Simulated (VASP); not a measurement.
Input of a VASP 6.6.1 run:

File INCAR:

```
  PREC = Accurate
  ENCUT = 600
  EDIFF = 1E-6
  ISMEAR = 0
  SIGMA = 0.05
  LREAL = False
  LASPH = True
  NELM = 120
  ALGO = Normal
  ISIF = 2
  LWAVE = False
  LCHARG = False
  NBANDS = 24
  GGA_COMPAT = False
```

Contents of KPOINTS:

```
Automatic mesh
0
Gamma
  6 6 6
```

Contents of POSCAR:

```
ScF3
1.0
    3.9121387500      0.0000000000      0.0000000000
    0.0000000000      3.9121387500      0.0000000000
    0.0000000000      0.0000000000      3.8118275000
Sc F
1 3
Direct
    0.0000000000      0.0000000000      0.0000000000
    0.5000000000      0.0000000000      0.0000000000
    0.0000000000      0.5000000000      0.0000000000
    0.0000000000      0.0000000000      0.5000000000
```

Potentials or basis: VASP PAW LDA potentials, release 64 (Sc_sv, F).

Launch:

```sh
$ cat potpaw_LDA.64/Sc_sv/POTCAR potpaw_LDA.64/F/POTCAR > POTCAR
$ mpirun -np 1 vasp_std > vasp.out
```

Estimate the pressure.

10.2 GPa.

Predict the band gap on the k mesh.

6.61 eV (least direct gap 7.16 eV).

Stress tensor (GPa, compression positive):
```
 7.10  0.00  0.00
 0.00  7.10  0.00
 0.00  0.00 16.44
```

Caveat: the cell differs from its parent crystal (strain -0.025 along x and y, -0.050 along z); the stress differs along the axes, from 7 to 16 GPa. A k mesh can miss the band edges.

Cost: the LDA single point behind this (4 atoms in its input) took 36 s of wall time on one MPI rank of Intel Xeon 8481C. The host was shared with other jobs, which can slow a run.
